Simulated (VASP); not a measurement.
# Si7O16 (a cell with a defect) in VASP: further runs

Runs on Si7O16 (a cell with a defect). Level: PBE. Tasks: single point.

Everything below comes from runs of VASP 6.6.1. Logs are shortened: lines on timing, memory, paths and dates and some standing lists are left out, and cuts for length are marked.

**1. The cell of the first run**

The cell holds a defect, 23 atoms: a = 8.726 Å, b = 8.726 Å, c = 7.186 Å, α = 65.69°, β = 65.69°, γ = 48.63°.

**2. Single point, PBE, collinear spin**

Input file INCAR:

```
ALGO     = Normal         # electronic algorithm
EDIFF    = 1E-6           # SCF threshold, eV
ENCUT    = 520            # plane-wave cutoff, eV
GGA      = PE             # functional
GGA_COMPAT= False        
ISIF     = 2              # what is computed and relaxed
ISMEAR   = -1             # smearing method
ISPIN    = 2              # spin polarisation
LASPH    = True           # aspherical terms in the spheres
LCHARG   = False          # write CHGCAR
LORBIT   = 11             # projections on sites
LREAL    = False          # projectors in reciprocal space
LWAVE    = False          # write WAVECAR
MAGMOM   = 0.043 0.043 0.043 0.043 0.043 0.043 0.043 0.043 0.043 0.043 0.043 0.043 0.043 0.043 0.043 0.043 0.043 0.043 0.043 0.043 0.043 0.043 0.043 # initial moments
NBANDS   = 83             # bands
NELECT   = 127.0        
NELM     = 200            # most SCF steps
NUPDOWN  = 1.0            # fixed moment
PREC     = Accurate       # precision mode
SIGMA    = 0.01           # smearing width, eV
```

Input file KPOINTS:

```
k-points
0
Gamma
  1 1 1
```

Input file POSCAR:

```
Si7O16
1.0
    0.0000000000      5.0813926900      7.0944098900
    5.0813926900      0.0000000000      7.0944098900
    5.0813926900      5.0813926900      0.0000000000
Si O
7 16
Direct
    0.2596946111      0.2487751638      0.4482870820
    0.7410565876      0.7501849905      0.9569652986
    0.0613087922      0.6965023694      0.1349496080
    0.5884887761      0.1595703412      0.6137363564
    0.4130002264      0.8382629706      0.3617887420
    0.9394975117      0.3024349586      0.8936168663
    0.0006836425     -0.0010625323      0.3106729278
    0.1281650536      0.2400310389      0.6849386076
    0.5202823750      0.8101845907      0.1147793486
    0.4225407341      0.3252180058      0.7546202068
    0.9457466349      0.8649457551      0.2832540310
    0.4798683934      0.1896696054      0.4459207135
    0.8713867743      0.7605313387      1.0532910841
    0.2058950554      0.8421137453      0.4150660064
    0.7601756936      0.2953476151      0.9070957647
    0.0558246239      0.1326279776      0.0940669602
    0.5800883819      0.6708518848      0.5010020465
    0.3052704070      0.0854527176      0.3460150184
    0.8759008304      0.5214885443      0.9109872442
    0.2396927698      0.7047680246      0.9613665406
    0.7955171174      0.1557694737      0.4634743423
    0.1259473862      0.4763776931      0.3062691603
    0.6964678776      0.9117505898      0.7357874989
```

Potentials or basis: VASP PAW PBE potentials, release 64 (Si, O).

Command:

```sh
$ cat potpaw_PBE.64/Si/POTCAR potpaw_PBE.64/O/POTCAR > POTCAR
$ mpirun -np 1 vasp_gam > vasp.out
```

OUTCAR:

```text
EDIFF = 1E-6
   ENCUT = 520
   GGA = PE
   ISIF = 2
   ISMEAR = -1
   ISPIN = 2
   LASPH = True
   LORBIT = 11
   LREAL = False
   NELECT = 127.0
   NELM = 200
   NUPDOWN = 1.0
   PREC = Accurate

 ion  position               nearest neighbor table
   1  0.260  0.249  0.448-  22 1.61  18 1.61   8 1.62  12 1.62   4 3.06   5 3.13
   2  0.741  0.750  0.957-  19 1.61  23 1.61  13 1.62   9 1.62   5 3.05   4 3.13
   3  0.061  0.697  0.135-  20 1.57  13 1.65  22 1.65  11 1.66   7 3.03
   4  0.588  0.160  0.614-  10 1.56  23 1.66  12 1.67  21 1.67   7 3.01   1 3.06   2 3.13
   5  0.413  0.838  0.362-  17 1.56  18 1.66   9 1.67  14 1.67   7 3.01   2 3.05   1 3.13
   6  0.939  0.302  0.894-  15 1.57   8 1.65  19 1.65  16 1.66   7 3.03
   7  0.001  0.999  0.311-  11 1.63  16 1.63  14 1.63  21 1.63   5 3.01   4 3.01   3 3.03   6 3.03

   8  0.128  0.240  0.685-   1 1.62   6 1.65
   9  0.520  0.810  0.115-   2 1.62   5 1.67
  10  0.423  0.325  0.755-   4 1.56
  11  0.946  0.865  0.283-   7 1.63   3 1.66
  12  0.480  0.190  0.446-   1 1.62   4 1.67
  13  0.871  0.761  0.053-   2 1.62   3 1.65
  14  0.206  0.842  0.415-   7 1.63   5 1.67
  15  0.760  0.295  0.907-   6 1.57
  16  0.056  0.133  0.094-   7 1.63   6 1.66
  17  0.580  0.671  0.501-   5 1.56
  18  0.305  0.085  0.346-   1 1.61   5 1.66
  19  0.876  0.521  0.911-   2 1.61   6 1.65
  20  0.240  0.705  0.961-   3 1.57
  21  0.796  0.156  0.463-   7 1.63   4 1.67
  22  0.126  0.476  0.306-   1 1.61   3 1.65
  23  0.696  0.912  0.736-   2 1.61   4 1.66

  LATTYP: Found a body centered tetragonal cell.
 ALAT       =     7.1861744579
 C/A-ratio  =     1.9744608015

  Lattice vectors:

 A1 = (  -5.0813926900,   0.0000000000,   7.0944098900)
 A2 = (   5.0813926900,   0.0000000000,   7.0944098900)
 A3 = (   0.0000000000,   5.0813926900,  -7.0944098900)

Analysis of symmetry for initial positions (statically):
=====================================================================
 Subroutine PRICEL returns:
 Original cell was already a primitive cell.

 Routine SETGRP: Setting up the symmetry group for a
 body centered tetragonal supercell.

 Subroutine GETGRP returns: Found  1 space group operations
 (whereof  1 operations were pure point group operations)
 out of a pool of 16 trial point group operations.

The static configuration has the point symmetry C_1 .

Analysis of symmetry for dynamics (positions and initial velocities):
=====================================================================
 Subroutine PRICEL returns:
 Original cell was already a primitive cell.

 Routine SETGRP: Setting up the symmetry group for a
 body centered tetragonal supercell.

 Subroutine GETGRP returns: Found  1 space group operations
 (whereof  1 operations were pure point group operations)
 out of a pool of 16 trial point group operations.

The dynamic configuration has the point symmetry C_1 .

Analysis of structural, dynamic, and magnetic symmetry:
=====================================================================
 Subroutine PRICEL returns:
 Original cell was already a primitive cell.

 Routine SETGRP: Setting up the symmetry group for a
 body centered tetragonal supercell.

 Subroutine GETGRP returns: Found  1 space group operations
 (whereof  1 operations were pure point group operations)
 out of a pool of 16 trial point group operations.

The overall configuration has the point symmetry C_1 .

 Subroutine INISYM returns: Found  1 space group operations
 (whereof  1 operations are pure point group operations),
 and found     1 'primitive' translations

----------------------------------------------------------------------------------------

                                     Primitive cell

  volume of cell :     366.3632

  direct lattice vectors                    reciprocal lattice vectors
     0.000000000  5.081392690  7.094409890    -0.098398221  0.098398221  0.070478025
     5.081392690  0.000000000  7.094409890     0.098398221 -0.098398221  0.070478025
     5.081392690  5.081392690  0.000000000     0.098398221  0.098398221 -0.070478025

  length of vectors
     8.726465685  8.726465685  7.186174458     0.155985806  0.155985806  0.155985806

[... 82 lines left out ...]
   total plane-waves  NPLWV = 264600
   dimension x,y,z NGX =    70 NGY =   70 NGZ =   54
   dimension x,y,z NGXF=   140 NGYF=  140 NGZF=  108
   ions per type =               7  16
   NGX,Y,Z   is equivalent  to a cutoff of  13.34, 13.34, 12.49 a.u.
   NGXF,Y,Z  is equivalent  to a cutoff of  26.67, 26.67, 24.98 a.u.
 SYSTEM =  unknown system
   PREC   = accura    normal or accurate (medium, high low for compatibility)
   ISTART =      0    job   : 0-new  1-cont  2-samecut
   ICHARG =      2    charge: 1-file 2-atom 10-const
   ISPIN  =      2    spin polarized calculation?
   LNONCOLLINEAR =      F non collinear calculations
   LSORBIT =      F    spin-orbit coupling
   LASPH  =      T    aspherical Exc in radial PAW
   ENCUT  =  520.0 eV  38.22 Ry    6.18 a.u.  16.23 16.23 13.36*2*pi/ulx,y,z
   NELM   =    200;   NELMIN=  2; NELMDL= -5     # of ELM steps
   EDIFF  = 0.1E-05   stopping-criterion for ELM
   LREAL  =      F    real-space projection
   EDIFFG = 0.1E-04   stopping-criterion for IOM
   NSW    =      0    number of steps for IOM
   IBRION =     -1    ionic relax: 0-MD 1-quasi-New 2-CG
   NFREE  =      0    steps in history (QN), initial steepest desc. (CG)
   ISIF   =      2    stress and relaxation
   ISYM   =      2    0-nonsym 1-usesym 2-fastsym
   POTIM  = 0.5000    time-step for ionic-motion
   TEBEG  =    0.0;   TEEND  =   0.0 temperature during run
   PSTRESS=    0.0 pullay stress
   NELECT =     127.0000    total number of electrons
   NUPDOWN=       1.0000    fix difference up-down
   EMIN   =  10.00;   EMAX   =-10.00  energy-range for DOS
   EFERMI =   0.00;   METHOD = LEGACY
   ISMEAR =    -1;   SIGMA  =   0.01  broadening in eV -4-tet -1-fermi 0-gaus
   EFERMI_NEDOS =   21; number of points for ismear=-14 and -15
   IALGO  =     38    algorithm
   IMIX   =      4    mixing-type and parameters
     AMIX     =   0.40;   BMIX     =  1.00
     AMIX_MAG =   1.60;   BMIX_MAG =  1.00
  volume/ion in A,a.u.               =      15.93       107.49
  Fermi-wavevector in a.u.,A,eV,Ry     =   1.150020  2.173223 17.994338  1.322546
  Thomas-Fermi vector in A             =   2.286687
   LORBIT       =     11    0 simple, 1 ext, 2 COOP (PROOUT), +10 PAW based schemes
   GGA     = PE    functional components
   LHFCALC =     F    Hartree Fock is set to
   AEXX    =    0.0000 exact exchange contribution
   IVDW    =     0    specifies the selected vdW correction
   LEPSILON=     F    determine dielectric tensor
   LRPA    =     F    only Hartree local field effects (RPA)
 spin polarized calculation
  energy-cutoff  :      520.00
  volume of cell :      366.36
 maximum number of plane-waves:      4932
 NGX is ok and might be reduce to    70
   NGX = 33   NGY = 33   NGZ = 27

 number of electron     127.0000001 magnetization       1.0000001

 Free energy of the ion-electron system (eV)
  ---------------------------------------------------
  ext. energy  EPLUGINS =         0.00000000
  ---------------------------------------------------
  free energy    TOTEN  =      -168.13716692 eV

  energy without entropy =     -168.12846845  energy(sigma->0) =     -168.13281768

 E-fermi :   0.2695     XC(G=0):  -8.1287

 val. band max:        0.2526529889   @ k =   0.0000   0.0000   0.0000
 cond. band min:       0.2863665198   @ k =   0.0000   0.0000   0.0000
 fundamental gap:      0.0337135309
 Fermi energy:         0.3256128440

 spin component 1

 k-point     1 :       0.0000    0.0000    0.0000
  band No.  band energies     occupation
      1     -20.4255      1.00000
      2     -19.7025      1.00000
      3     -19.6838      1.00000
      4     -19.4759      1.00000
      5     -19.4032      1.00000
      6     -19.3888      1.00000
[... 67 lines left out ...]
     74       8.4324      0.00000
     75       8.5135      0.00000
 Fermi energy:         0.2695210968

 spin component 2

 k-point     1 :       0.0000    0.0000    0.0000
  band No.  band energies     occupation
      1     -20.4112      1.00000
      2     -19.6927      1.00000
      3     -19.6715      1.00000
      4     -19.4573      1.00000
      5     -19.3873      1.00000
      6     -19.3690      1.00000
[... 67 lines left out ...]
     74       8.4529      0.00000
     75       8.5505      0.00000
 [bands above 75 left out]

------------------------ aborting loop because EDIFF is reached ----------------------------------------

  FORCE on cell =-STRESS in cart. coord.  units (eV):
  Direction    XX          YY          ZZ          XY          YZ          ZX
  --------------------------------------------------------------------------------------
  -------------------------------------------------------------------------------------
  Total       21.8295286     21.6723677     21.0032577     -0.1572469     -0.6316144      0.7410359
  in kB       95.4647745     94.7774792     91.8513311     -0.6876712     -2.7621728      3.2406940
  external PRESSURE =      94.0311949 kB  Pullay stress =       0.0000000 kB

 VOLUME and BASIS-vectors are now :
 -----------------------------------------------------------------------------
  energy-cutoff  :      520.00
  volume of cell :      366.36
      direct lattice vectors                 reciprocal lattice vectors
     0.000000000  5.081392690  7.094409890    -0.098398221  0.098398221  0.070478025
     5.081392690  0.000000000  7.094409890     0.098398221 -0.098398221  0.070478025
     5.081392690  5.081392690  0.000000000     0.098398221  0.098398221 -0.070478025

 POSITION                                       TOTAL-FORCE (eV/Angst)
 -----------------------------------------------------------------------------------
      3.54205      3.59753      3.60729         0.012146     -0.016551     -0.006558
      8.67470      8.62832     10.57948        -0.016160      0.009087      0.005985
      4.22493      0.99727      5.37622         0.072611     -0.017986     -0.151856
      3.92948      6.10898      5.30704        -0.140368      0.007219      0.012426
      6.09793      3.93701      8.87697         0.003183     -0.120288     -0.015289
      6.07761      9.31477      8.81078        -0.020584      0.061997      0.129226
[... 15 lines left out ...]
      3.97694      2.19626      4.27314         0.000749     -0.008220      0.018963
      8.37179      7.27785     11.40936         0.012756     -0.019716      0.022903
 -----------------------------------------------------------------------------------
    total drift:                               -0.000735      0.000525      0.001593

  FREE ENERGIE OF THE ION-ELECTRON SYSTEM (eV)
  ---------------------------------------------------
  free  energy   TOTEN  =      -168.1371669156 eV

  energy  without entropy=     -168.1284684520  energy(sigma->0) =     -168.13281768

 total charge

# of ion       s       p       d       tot
------------------------------------------
    1        0.650   1.017   0.000   1.667
    2        0.650   1.017   0.000   1.667
    3        0.664   1.013   0.000   1.677
    4        0.669   1.011   0.000   1.680
    5        0.669   1.011   0.000   1.680
    6        0.664   1.013   0.000   1.677
[... 15 lines left out ...]
   22        1.545   3.716   0.000   5.262
   23        1.551   3.701   0.000   5.252
--------------------------------------------------
tot         29.549  65.321   0.000  94.870

 magnetization (x)

# of ion       s       p       d       tot
------------------------------------------
    1       -0.000  -0.000   0.000  -0.001
    2       -0.000  -0.000   0.000  -0.001
    3       -0.001  -0.002   0.000  -0.003
    4       -0.001  -0.001   0.000  -0.002
    5       -0.001  -0.001   0.000  -0.002
    6       -0.001  -0.002   0.000  -0.003
[... 15 lines left out ...]
   22       -0.000   0.003   0.000   0.003
   23       -0.000   0.003   0.000   0.003
--------------------------------------------------
tot          0.007   0.769   0.000   0.776
```

It took 8.5 min on 1 thread of Intel Xeon 8259CL, shared host; peak memory 0.77 GiB.

Results:

```
Free energy                                           : -168.1372 eV
Largest force                                         : 0.169 eV/Å
Net moment                                            : 1.00 μB per cell
Site moments                                          : Si -0.00, +0.00 (each value once); O +0.00, +0.02, +0.15, -0.00, +0.20 (each value once) μB
Valence electrons inside the program's atomic spheres : Si 1.67, 1.68 (each value once); O 5.26, 5.24, 5.06, 5.23, 5.05, 5.25, 5.04 (each value once)
```

Forces in eV/Å, atoms in the order of the input:
```
Si   0.012 -0.017 -0.007
Si  -0.016  0.009  0.006
Si   0.073 -0.018 -0.152
Si  -0.140  0.007  0.012
Si   0.003 -0.120 -0.015
Si  -0.021  0.062  0.129
Si   0.008  0.009  0.006
O    0.015 -0.005 -0.003
O    0.019  0.007 -0.010
O    0.153 -0.015 -0.002
O   -0.013 -0.004 -0.003
O    0.006  0.017  0.008
O   -0.005  0.014  0.001
O   -0.002  0.019  0.021
O   -0.002 -0.067 -0.106
O   -0.001 -0.013  0.001
O   -0.014  0.136  0.005
O   -0.022  0.010 -0.026
O   -0.008 -0.001 -0.020
O   -0.080  0.000  0.130
O    0.021 -0.003 -0.016
O    0.001 -0.008  0.019
O    0.013 -0.020  0.023
```

Caveat: the k points lie up to 0.98 Å⁻¹ apart, too coarse for converged energies, forces and pressures; the cell carries a net charge on a neutralising background, which shifts energy and pressure; the cell is charged against a uniform background, so pressure and absolute levels hang on convention; the total moment is fixed, so each spin has its own Fermi level and the state may be an excited one.

(Part 1 of 2 ends here.)
